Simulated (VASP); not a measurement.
**Cl: electric field gradients with PBE**

The system is Cl.

```
Cl
1.0
     0.00000    3.18099    3.18099
     3.18099    0.00000    3.18099
     3.18099    3.18099    0.00000
Cl
2
Direct
  0.00000 0.00000 0.00000
  0.25000 0.25000 0.25000
```

```yaml
Program: VASP 6.6.1
Task: electric field gradients
Functional: PBE
Potentials_or_basis: VASP PAW PBE potentials, release 64 (Cl)
Cutoff: 520 eV
k_mesh: 14 × 14 × 14
Occupations: fermi-dirac, width 0.08 eV
Spin: no spin polarisation
Dipole_correction: no
Further_INCAR_settings: ALGO = Normal; EDIFF = 1e-08; NBANDS = 14
```

| Quantity | Value |
| --- | --- |
| Pressure | 1.0 GPa |
| Band gap on the k mesh | zero (bands 7 and 8 overlap by 1.28 eV) |
| Largest electric field gradient by atom | under 0.05 V/Å² on every atom |

Levels at points of the mesh, in eV from the Fermi level:
| k point | band 5 | band 6 | band 7 | band 8 | band 9 | band 10 |
| --- | --- | --- | --- | --- | --- | --- |
| (0.00, 0.00, 0.00) | -2.87 | -0.92 | -0.92 | -0.92 | 6.41 | 10.49 |
| (0.50, 0.00, 0.00) | -3.29 | -0.33 | -0.33 | -0.13 | 8.73 | 9.41 |
| (0.50, 0.50, 0.00) | -1.90 | -1.90 | 0.37 | 0.37 | 8.21 | 8.21 |

Wall time 63 s on 1 thread of Intel(R) Xeon(R) Platinum 8259CL CPU @ 2.50GHz (Skylake/Cascade Lake), with other jobs on the host, peak memory 0.22 GiB.
